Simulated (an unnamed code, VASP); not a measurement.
# One calculation of HfF5, two programs

```
Hf F
1.0
     4.05539    0.00000    0.00000
    -2.02770    3.51207    0.00000
     0.00000    0.00000    4.33800
Hf F
1 5
Direct
  0.00000 0.00000 0.00000
  0.33333 0.66667 0.00000
  0.66667 0.33333 0.00000
  0.50000 0.00000 0.50000
  0.50000 0.50000 0.50000
  0.00000 0.50000 0.50000
```

Change from the starting cell: species swapped into the ScBe5 type (P6/mmm, No. 191).

Alike in both runs: functional PBE; k mesh 6 × 6 × 4; occupations gaussian, width 0.1 eV; no spin polarisation.

The unnamed code relaxed the structure, and its values are those at the end. VASP's run is a single point on that final structure, the one shown.

|  | VASP | unnamed code |
| --- | --- | --- |
| version | VASP 6.6.1 | unnamed code |
| potentials or method | VASP PAW PBE potentials, release 64 (Hf_pv, F) | scalar-relativistic, plane waves, PAW |
| plane-wave cutoff (eV) | 520 | 420 |
| valence electrons in the cell | 45 | 61 |

|  | VASP | unnamed code | unnamed code less VASP |
| --- | --- | --- | --- |
| gap on the k mesh at the Fermi level (eV) | none | none | - |
| pressure (GPa) | -1.5 | 0.1 | +1.57 |

A gap of «none» marks a metal or a gap that the smearing closes. With one functional, cell and mesh, what is left measures potentials, basis and numerics. VASP's potentials hold 45 valence electrons a cell and the unnamed code's 61, so a difference there can come from the potentials and not from the codes.

The k mesh is coarse, so the values compare programs but aren't converged. Neither program's run includes spin-orbit coupling.

Time and hardware:

- unnamed code: 49 s of wall time on 1 thread of an Intel Xeon Platinum 8259CL (Skylake/Cascade Lake), started by `dft run input.yaml --threads 1 --pin off --max-ram 2560MiB --backend cpu --events-out ev --progress --plain --runs-dir out`.

Each run was timed once on a host shared with other jobs, which can slow it. The unnamed code's time covers its whole relaxation, of 11 steps. The unnamed code was a development build. These times show the scale of the cost.
